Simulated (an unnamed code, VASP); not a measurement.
Two plane-wave programs on NaTe2

Contents of INCAR:

```
PREC     = Accurate       # precision mode
ENCUT    = 600            # plane-wave cutoff, eV
EDIFF    = 1E-6           # SCF threshold, eV
ISMEAR   = 0              # smearing method
SIGMA    = 0.1            # smearing width, eV
LREAL    = False          # projectors in reciprocal space
LASPH    = True           # aspherical terms in the spheres
NELM     = 80             # most SCF steps
ALGO     = Normal         # electronic algorithm
ISIF     = 3              # what is computed and relaxed
LWAVE    = False          # write WAVECAR
LCHARG   = False          # write CHGCAR
GGA      = PE             # functional
IBRION   = 2              # ionic algorithm
NSW      = 100            # ionic steps
EDIFFG   = -0.01          # ionic threshold
```

KPOINTS

```
regular mesh
0
Gamma
  8 8 4
```

The input POSCAR:

```
NaTe2
1.0
    3.2404518807     -3.1257213904      0.0000000000
    3.2404518807      3.1257213904      0.0000000000
   -0.0905148374      0.0000000000      9.9962875146
Na Te
2 4
Direct
    0.9985741710      0.0014258290      0.5000000000
    0.0036380130      0.9963619870      0.0000000000
    0.9941761012      0.5020878755      0.7502806247
    0.0024274820      0.4999155643      0.2497050432
    0.5000844357      0.9975725180      0.7502949568
    0.4979121245      0.0058238988      0.2497193753
```

Input for the unnamed code:

```yaml
crystal:
  lattice:
    - [3.2404518807, -3.1257213904, 0.0]
    - [3.2404518807, 3.1257213904, 0.0]
    - [-0.0905148374, 0.0, 9.9962875146]
  atoms:
    - { symbol: Na, position: [0.998574171, 0.001425829, 0.5] }
    - { symbol: Na, position: [0.003638013, 0.996361987, 0.0] }
    - { symbol: Te, position: [0.9941761012, 0.5020878755, 0.7502806247] }
    - { symbol: Te, position: [0.002427482, 0.4999155643, 0.2497050432] }
    - { symbol: Te, position: [0.5000844357, 0.997572518, 0.7502949568] }
    - { symbol: Te, position: [0.4979121245, 0.0058238988, 0.2497193753] }
basis:
  ecutwfc: 420
kpoints:
  mp_grid: { grid: [8, 8, 4] }
hamiltonian:
  xc: pbe
scf:
  occupations: { method: gaussian, width: 0.1 }
output:
  forces: true
  stress: true
  eigenvalues: true
  write_density: true
  write_potential: true
  elf: true
  volumetric_format: npy
relax:
  adjacent_minimum: "off"
  f_tol: 0.01
  max_steps: 80
  cell: { stress_tol: 0.05 }
```

Change from the starting cell: the structure that the rattled cell fell into.

Alike in both runs: task relaxation of cell and atoms; functional PBE; k mesh 8 × 8 × 4; occupations gaussian, width 0.1 eV; no spin polarisation.

```csv
,VASP,unnamed code
version,VASP 6.6.1,unnamed code
potentials or method,"VASP PAW PBE potentials, release 64 (Na_pv, Te)","scalar-relativistic, plane waves, PAW"
plane-wave cutoff (eV),600,420
valence electrons in the cell,38,82
```

|  | VASP | unnamed code | unnamed code less VASP |
| --- | --- | --- | --- |
| gap on the k mesh at the Fermi level, each at its own relaxed structure (eV) | none | none | - |
| relaxed volume (Å³/atom) | 33.60 | 33.60 | 0.000 |
| relaxed length of the cell vector where the two differ most in proportion (Å) | 9.963 | 9.961 | -0.0019 |

A gap of «none» marks a metal or a gap that the smearing closes. VASP's potentials hold 38 valence electrons a cell and the unnamed code's 82, so a difference there can come from the potentials and not from the codes.

Neither program's run includes spin-orbit coupling.

Cost of the runs:

|  | unnamed code | VASP |
| --- | --- | --- |
| wall time | 5.2 min | not given |
| run on | 1 thread | 1 core |
| processor | Arm Neoverse V2 | Intel Xeon 8259CL |
| launch command | `dft run input.yaml --threads 1 --pin off --max-ram 2560MiB --backend cpu --events-out ev --progress --plain --runs-dir out` | `mpirun -np 1 vasp_std > vasp.out` |

Each time is that of a single run on a host shared with other jobs, which can slow it. The unnamed code's time covers its whole relaxation, of 5 steps. The unnamed code was a development build. These times show the scale of the cost.
